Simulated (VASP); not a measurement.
Here is a VASP 6.6.1 calculation.

INCAR

```
ALGO     = Normal         # electronic algorithm
EDIFF    = 1E-7           # SCF threshold, eV
ENCUT    = 520            # plane-wave cutoff, eV
GGA      = PE             # functional
ISIF     = 2              # what is computed and relaxed
ISMEAR   = 0              # smearing method
ISPIN    = 2              # spin polarisation
LASPH    = True           # aspherical terms in the spheres
LCHARG   = False          # write CHGCAR
LMAXMIX  = 6              # l up to which the mixer works
LORBIT   = 11             # projections on sites
LREAL    = False          # projectors in reciprocal space
LWAVE    = False          # write WAVECAR
MAGMOM   = 7 0            # initial moments
NBANDS   = 23             # bands
NELM     = 150            # most SCF steps
PREC     = Accurate       # precision mode
SIGMA    = 0.05           # smearing width, eV
```

Contents of KPOINTS:

```
k-points
0
Gamma
  6 6 6
```

File POSCAR:

```
CmSe
1.0
    0.0000000000      3.0382997042      3.0382997042
    3.0382997042      0.0000000000      3.0382997042
    3.0382997042      3.0382997042      0.0000000000
Cm Se
1 1
Direct
    0.5000000000      0.5000000000      0.5000000000
    0.0000000000      0.0000000000      0.0000000000
```

Potentials or basis: VASP PAW PBE potentials, release 64 (Cm, Se).

Run with:

```sh
$ cat potpaw_PBE.64/Cm/POTCAR potpaw_PBE.64/Se/POTCAR > POTCAR
$ mpirun -np 1 vasp_std > vasp.out
```

Problem. Estimate the net moment.

Solution. 6.72 μB per cell.

Problem. Estimate the pressure.

Solution. -6.0 GPa.

Problem. Predict the site moments.

Solution. Cm +6.53; Se -0.04 μB.

Caveat: the magnetic or orbital state may not be the lowest; the cell stands under tension.

Run time: the PBE single point behind this (2 atoms in its input) needed 2.2 min of wall time on one MPI rank of Intel Xeon Platinum 8375C (Ice Lake). The host was shared with other jobs.
